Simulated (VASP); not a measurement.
# Bi (P2/m) in VASP: relaxation of cell and atoms with PBE

Aim: the relaxation of cell and atoms of Bi with PBE.

All numbers are computed with VASP 6.6.1; they aren't measurements. Logs are shortened: lines on timing, memory, paths and dates and some standing lists are left out, and cuts for length are marked.

### 1 The cell of the first run

Symmetry: P2/m, No. 10, monoclinic system. Conventional cell: a = 3.238 Å, b = 3.222 Å, c = 6.444 Å, α = 90.00°, β = 90.72°, γ = 90.00°. Within 4.9 Å of Bi (site symmetry m) lie 18 Bi at 3.22 to 4.81 Å.

### 2 Relaxation of cell and atoms, PBE

Input file INCAR:

```
SYSTEM = Bi
  ALGO = Normal
  EDIFF = 1E-7
  EDIFFG = -0.01
  ENCUT = 500
  GGA = PE
  GGA_COMPAT = .False.
  IBRION = 2
  ISIF = 3
  ISMEAR = 0
  KPAR = 4
  LASPH = .True.
  LCHARG = .False.
  LREAL = .False.
  LWAVE = .False.
  NELM = 120
  NELMIN = 4
  NSW = 100
  PREC = Accurate
  SIGMA = 0.1
```

Input file KPOINTS:

```
k-points
0
Gamma
  18 18 10
  0 0 0
```

Input file POSCAR:

```
Bi
1.0
    3.2383762460      0.0000000000      0.0000000000
    0.0000000000      3.2216433200      0.0000000000
   -0.0804548793      0.0000000000      6.4438887882
Bi
2
Direct
    0.4557527500      0.0000000000      0.2504221100
    0.5442472500      0.0000000000      0.7495778900
```

Potentials or basis: VASP PAW PBE potentials, release 64 (Bi_d).

On the command line:

```console
$ cat potpaw_PBE.64/Bi_d/POTCAR > POTCAR
$ mpirun -np 4 vasp_std > vasp.out
```

OUTCAR:

```text
SYSTEM = Bi
   EDIFF = 1E-7
   EDIFFG = -0.01
   ENCUT = 500
   GGA = PE
   IBRION = 2
   ISIF = 3
   ISMEAR = 0
   LASPH = .True.
   LREAL = .False.
   NELM = 120
   NELMIN = 4
   NSW = 100
   PREC = Accurate

 ion  position               nearest neighbor table
   1  0.456  0.000  0.250-   2 3.23   2 3.24
   2  0.544  0.000  0.750-   1 3.23   1 3.24

  LATTYP: Found a simple monoclinic cell.
 ALAT       =     3.2383762460
 B/A-ratio  =     0.9948329271
 C/A-ratio  =     1.9900068852
 COS(beta)  =    -0.0124844813

  Lattice vectors:

 A1 = (   3.2383762460,   0.0000000000,   0.0000000000)
 A2 = (   0.0000000000,   3.2216433200,   0.0000000000)
 A3 = (  -0.0804548793,   0.0000000000,   6.4438887882)

Analysis of symmetry for initial positions (statically):
=====================================================================
 Subroutine PRICEL returns:
 Original cell was already a primitive cell.

 Routine SETGRP: Setting up the symmetry group for a
 simple monoclinic supercell.

 Subroutine GETGRP returns: Found  4 space group operations
 (whereof  4 operations were pure point group operations)
 out of a pool of  4 trial point group operations.

The static configuration has the point symmetry C_2h.

Analysis of symmetry for dynamics (positions and initial velocities):
=====================================================================
 Subroutine PRICEL returns:
 Original cell was already a primitive cell.

 Routine SETGRP: Setting up the symmetry group for a
 simple monoclinic supercell.

 Subroutine GETGRP returns: Found  4 space group operations
 (whereof  4 operations were pure point group operations)
 out of a pool of  4 trial point group operations.

The dynamic configuration has the point symmetry C_2h.

 Subroutine INISYM returns: Found  4 space group operations
 (whereof  4 operations are pure point group operations),
 and found     1 'primitive' translations

----------------------------------------------------------------------------------------

                                     Primitive cell

  volume of cell :      67.2284

  direct lattice vectors                    reciprocal lattice vectors
     3.238376246  0.000000000  0.000000000     0.308796731  0.000000000  0.003855467
     0.000000000  3.221643320  0.000000000     0.000000000  0.310400594  0.000000000
    -0.080454879  0.000000000  6.443888788     0.000000000  0.000000000  0.155185794

  length of vectors
     3.238376246  3.221643320  6.444391026     0.308820799  0.310400594  0.155185794

  position of ions in fractional coordinates (direct lattice)
     0.455752750  0.000000000  0.250422110
     0.544247250  0.000000000  0.749577890

  ion indices of the primitive-cell ions
   primitive index   ion index
                 1           1
                 2           2

----------------------------------------------------------------------------------------

 KPOINTS: k-points

Automatic generation of k-mesh.
 Grid dimensions read from file:
 generate k-points for:   18   18   10

 Generating k-lattice:

  Cartesian coordinates                     Fractional coordinates (reciprocal lattice)
     0.017155374  0.000000000  0.000214193     0.055555556  0.000000000  0.000000000
     0.000000000  0.017244477  0.000000000     0.000000000  0.055555556  0.000000000
     0.000000000  0.000000000  0.015518579     0.000000000  0.000000000  0.100000000

  Length of vectors
     0.017156711  0.017244477  0.015518579

  Shift w.r.t. Gamma in fractional coordinates (k-lattice)
     0.000000000  0.000000000  0.000000000

 Subroutine IBZKPT returns following result:
 ===========================================

 Found    920 irreducible k-points:

 Following reciprocal coordinates:
            Coordinates               Weight
  0.000000  0.000000  0.000000      1.000000
  0.055556  0.000000 -0.000000      2.000000
  0.111111  0.000000 -0.000000      2.000000
  0.166667  0.000000 -0.000000      2.000000
  0.222222  0.000000 -0.000000      2.000000
  0.277778  0.000000 -0.000000      2.000000
[... 16 lines left out ...]
  0.111111  0.111111 -0.000000      4.000000
  0.166667  0.111111 -0.000000      4.000000
 [... further k-points ...]
   k-points           NKPTS =    920   k-points in BZ     NKDIM =    920   number of bands    NBANDS=     19
   number of dos      NEDOS =    301   number of ions     NIONS =      2
   total plane-waves  NPLWV =  27648
   dimension x,y,z NGX =    24 NGY =   24 NGZ =   48
   dimension x,y,z NGXF=    48 NGYF=   48 NGZF=   96
   ions per type =               2
   NGX,Y,Z   is equivalent  to a cutoff of  12.32, 12.38, 12.38 a.u.
   NGXF,Y,Z  is equivalent  to a cutoff of  24.64, 24.77, 24.77 a.u.
 SYSTEM =  Bi
   PREC   = accura    normal or accurate (medium, high low for compatibility)
   ISTART =      0    job   : 0-new  1-cont  2-samecut
   ICHARG =      2    charge: 1-file 2-atom 10-const
   ISPIN  =      1    spin polarized calculation?
   LNONCOLLINEAR =      F non collinear calculations
   LSORBIT =      F    spin-orbit coupling
   LASPH  =      T    aspherical Exc in radial PAW
   ENCUT  =  500.0 eV  36.75 Ry    6.06 a.u.   5.90  5.87 11.75*2*pi/ulx,y,z
   NELM   =    120;   NELMIN=  4; NELMDL= -5     # of ELM steps
   EDIFF  = 0.1E-06   stopping-criterion for ELM
   LREAL  =      F    real-space projection
   EDIFFG = -.1E-01   stopping-criterion for IOM
   NSW    =    100    number of steps for IOM
   IBRION =      2    ionic relax: 0-MD 1-quasi-New 2-CG
   NFREE  =      1    steps in history (QN), initial steepest desc. (CG)
   ISIF   =      3    stress and relaxation
   ISYM   =      2    0-nonsym 1-usesym 2-fastsym
   POTIM  = 0.5000    time-step for ionic-motion
   TEBEG  =    0.0;   TEEND  =   0.0 temperature during run
   PSTRESS=    0.0 pullay stress
   NELECT =      30.0000    total number of electrons
   NUPDOWN=      -1.0000    fix difference up-down
   EMIN   =  10.00;   EMAX   =-10.00  energy-range for DOS
   EFERMI =   0.00;   METHOD = LEGACY
   ISMEAR =     0;   SIGMA  =   0.10  broadening in eV -4-tet -1-fermi 0-gaus
   EFERMI_NEDOS =   21; number of points for ismear=-14 and -15
   IALGO  =     38    algorithm
   IMIX   =      4    mixing-type and parameters
     AMIX     =   0.40;   BMIX     =  1.00
     AMIX_MAG =   1.60;   BMIX_MAG =  1.00
  volume/ion in A,a.u.               =      33.61       226.84
  Fermi-wavevector in a.u.,A,eV,Ry     =   1.251020  2.364085 21.293818  1.565051
  Thomas-Fermi vector in A             =   2.384987
   LORBIT       =      0    0 simple, 1 ext, 2 COOP (PROOUT), +10 PAW based schemes
   GGA     = PE    functional components
   LHFCALC =     F    Hartree Fock is set to
   AEXX    =    0.0000 exact exchange contribution
   IVDW    =     0    specifies the selected vdW correction
   LEPSILON=     F    determine dielectric tensor
   LRPA    =     F    only Hartree local field effects (RPA)
 conjugate gradient relaxation of ions
 non-spin polarized calculation
 Gauss-broadening in eV      SIGMA  =   0.10
  energy-cutoff  :      500.00
  volume of cell :       67.23
 maximum number of plane-waves:      1738
   NGX = 11   NGY = 11   NGZ = 23

--------------------------------------- Ionic step        1  -------------------------------------------

 number of electron      30.0000014 magnetization

 Free energy of the ion-electron system (eV)
  ---------------------------------------------------
  ext. energy  EPLUGINS =         0.00000000
  ---------------------------------------------------
  free energy    TOTEN  =        -7.67293343 eV

  energy without entropy =       -7.66793722  energy(sigma->0) =       -7.67043532

------------------------ aborting loop because EDIFF is reached ----------------------------------------

  FORCE on cell =-STRESS in cart. coord.  units (eV):
  Direction    XX          YY          ZZ          XY          YZ          ZX
  --------------------------------------------------------------------------------------
  -------------------------------------------------------------------------------------
  Total        0.7783023      1.0263985      0.9133379      0.0000000      0.0000000      0.0325822
  in kB       18.5483860     24.4609770     21.7665332      0.0000000      0.0000000      0.7764937
  external PRESSURE =      21.5919654 kB  Pullay stress =       0.0000000 kB
[... 237 lines left out ...]
  energy  without entropy=       -7.6870960941  energy(sigma->0) =       -7.68958850

--------------------------------------- Ionic step        8  -------------------------------------------

 number of electron      29.9999987 magnetization

 Free energy of the ion-electron system (eV)
  ---------------------------------------------------
  ext. energy  EPLUGINS =         0.00000000
  ---------------------------------------------------
  free energy    TOTEN  =        -7.69214632 eV

  energy without entropy =       -7.68717433  energy(sigma->0) =       -7.68966033

 E-fermi :   6.3456     XC(G=0):  -9.5948

 val. band max:        6.3439027279   @ k =  -0.4444   0.2778   0.4000
 cond. band min:       6.3475847556   @ k =   0.1111   0.3889   0.5000
 fundamental gap:      0.0036820277
 Fermi energy:         6.3455679864

 k-point     1 :       0.0000    0.0000    0.0000
  band No.  band energies     occupation
      1     -16.5667      2.00000
      2     -16.5596      2.00000
      3     -16.5548      2.00000
      4     -16.3422      2.00000
      5     -16.3394      2.00000
      6     -16.3205      2.00000
[... 11 lines left out ...]
     18      11.2784      0.00000
     19      12.6406      0.00000
[... 489 lines left out ...]
      3     -16.4854      2.00000
      4     -16.3637      2.00000
      5     -16.3517      2.00000
      6     -16.2955      2.00000
[... 11 lines left out ...]
     18      10.0306      0.00000
     19      13.4822      0.00000

 [... further k-points ...]

------------------------ aborting loop because EDIFF is reached ----------------------------------------

  FORCE on cell =-STRESS in cart. coord.  units (eV):
  Direction    XX          YY          ZZ          XY          YZ          ZX
  --------------------------------------------------------------------------------------
  -------------------------------------------------------------------------------------
  Total        0.0199890      0.0113685      0.0008043      0.0000000      0.0000000      0.0118155
  in kB        0.4569243      0.2598709      0.0183861      0.0000000      0.0000000      0.2700882
  external PRESSURE =       0.2450604 kB  Pullay stress =       0.0000000 kB
[... 17 lines left out ...]
  FREE ENERGIE OF THE ION-ELECTRON SYSTEM (eV)
  ---------------------------------------------------
  free  energy   TOTEN  =        -7.6921463243 eV

  energy  without entropy=       -7.6871743344  energy(sigma->0) =       -7.68966033

 reached required accuracy - stopping structural energy minimisation
```

Wall time 28 min (4 MPI ranks of Oxide Virtual Turin-like, shared host); peak memory 0.87 GiB.

What came out:

```
Free energy                           : -7.6921 eV
Relaxed volume                        : 35.05 Å³/atom
Relaxed cell                          : a = 3.276 Å, b = 3.273 Å, c = 6.538 Å, α = 90.00°, β = 90.22°, γ = 90.00°
Space group after relaxing (to 0.1 Å) : Pmma (No. 51)
Energy gained by relaxing             : 9.6 meV/atom
Ionic steps                           : 8
Pressure after relaxing               : 0.0 GPa
Largest force after relaxing          : 0.003 eV/Å
Band gap on the k mesh                : zero (bands 15 and 16 overlap by 6.12 eV)
```

Forces on the atoms (eV/Å):
```
Bi   0.001  0.000 -0.003
Bi  -0.001  0.000  0.003
```

Step by step:
| step | energy change (eV) | largest force (eV/Å) | pressure (GPa) | volume (Å³) |
| --- | --- | --- | --- | --- |
| 1 | 0.0000 | 0.0169 | 2.16 | 67.23 |
| 2 | -0.0139 | 0.0068 | -0.99 | 71.73 |
| 3 | -0.0190 | 0.0037 | 0.00 | 70.13 |
| 4 | -0.0190 | 0.0035 | -0.04 | 70.19 |
| 5 | -0.0191 | 0.0031 | 0.02 | 70.11 |
| 6 | -0.0191 | 0.0032 | 0.07 | 70.03 |
| 7 | -0.0191 | 0.0034 | 0.06 | 70.05 |
| 8 | -0.0192 | 0.0031 | 0.02 | 70.09 |

Final structure:
```xyz
2
Lattice="3.2759 0.0000 0.0140 0.0000 3.2728 0.0000 -0.0535 0.0000 6.5373" Properties=species:S:1:pos:R:3 pbc="T T T"
Bi    1.4793    0.0000    1.6423
Bi    1.7431    3.2728    4.9090
```

Levels at points of the mesh, in eV from the Fermi level:
```tsv
k point	band 13	band 14	band 15	band 16	band 17	band 18
(0.00, 0.00, 0.00)	-4.81	3.12	3.12	3.18	4.67	4.93
(0.50, 0.00, 0.00)	-4.78	-3.04	-2.95	2.46	4.95	5.29
(0.00, 0.50, 0.00)	-4.82	-3.00	-2.99	2.81	4.93	5.00
(0.50, 0.50, 0.00)	-2.99	-2.97	-1.35	-1.33	-1.24	2.85
(0.00, 0.00, 0.50)	-1.74	-1.73	3.84	3.87	3.89	3.90
(0.50, 0.00, 0.50)	-4.12	-4.11	0.19	0.23	5.40	5.41
(0.00, 0.50, 0.50)	-4.08	-4.07	0.15	0.17	5.43	5.43
(0.50, 0.50, 0.50)	-2.33	-2.32	-2.29	-2.28	2.02	2.07
```

Caveat: spin-orbit coupling is left out, which moves the levels of the heavy elements.
